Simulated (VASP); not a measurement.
Set up this calculation in VASP 6.6.1, as the native input.

```yaml
Task: relaxation of cell and atoms
Functional: PBE
Potentials_or_basis: VASP PAW PBE potentials, release 64 (Si, B)
Cutoff: 500 eV
k_mesh: 8 × 8 × 8
Occupations: gaussian, width 0.01 eV
Spin: no spin polarisation
Dipole_correction: no
Further_INCAR_settings: ALGO = Normal; EDIFF = 1e-07; IBRION = 2; EDIFFG = -0.02; NSW = 70; ISIF = 3
```

The structure of SiB6 lies in POSCAR:

```
SiB6
1.0
    4.1339655058      0.0000000000      0.0000000000
    0.0000000000      4.1339655058      0.0000000000
    0.0000000000      0.0000000000      4.1339655058
Si B
1 6
Direct
    0.0000000000      0.0000000000      0.0000000000
    0.2004363767      0.5000000000      0.5000000000
    0.5000000000      0.2004363767      0.5000000000
    0.7995636233      0.5000000000      0.5000000000
    0.5000000000      0.7995636233      0.5000000000
    0.5000000000      0.5000000000      0.2004363767
    0.5000000000      0.5000000000      0.7995636233
```

The input as run:

INCAR

```
  ALGO = Normal
  EDIFF = 1E-7
  EDIFFG = -0.02
  ENCUT = 500
  GGA = PE
  GGA_COMPAT = False
  IBRION = 2
  ISIF = 3
  ISMEAR = 0
  LASPH = True
  LCHARG = False
  LREAL = False
  LWAVE = False
  NELM = 120
  NELMIN = 4
  NSW = 70
  PREC = Accurate
  SIGMA = 0.01
```

KPOINTS

```
k-points
0
Gamma
  8 8 8
```

Potentials or basis: VASP PAW PBE potentials, release 64 (Si, B).

Launch:

```sh
$ cat potpaw_PBE.64/Si/POTCAR potpaw_PBE.64/B/POTCAR > POTCAR
$ mpirun -np 1 vasp_std > vasp.out
```

Results of the run:

* Relaxed volume: 10.09 Å³/atom
* Relaxed cell: a = 4.134 Å, b = 4.134 Å, c = 4.134 Å, α = 90.00°, β = 90.00°, γ = 90.00°
* Space group after relaxing (to 0.1 Å): Pm-3m (No. 221)
* Energy gained by relaxing: 0.0 meV/atom
* Ionic steps: 3
* Pressure after relaxing: -0.1 GPa
* Band gap on the k mesh: 0.06 eV (least direct gap 0.67 eV)

Wall time 44 s on 1 thread of Intel Xeon 8481C (shared host), peak memory 0.18 GiB.
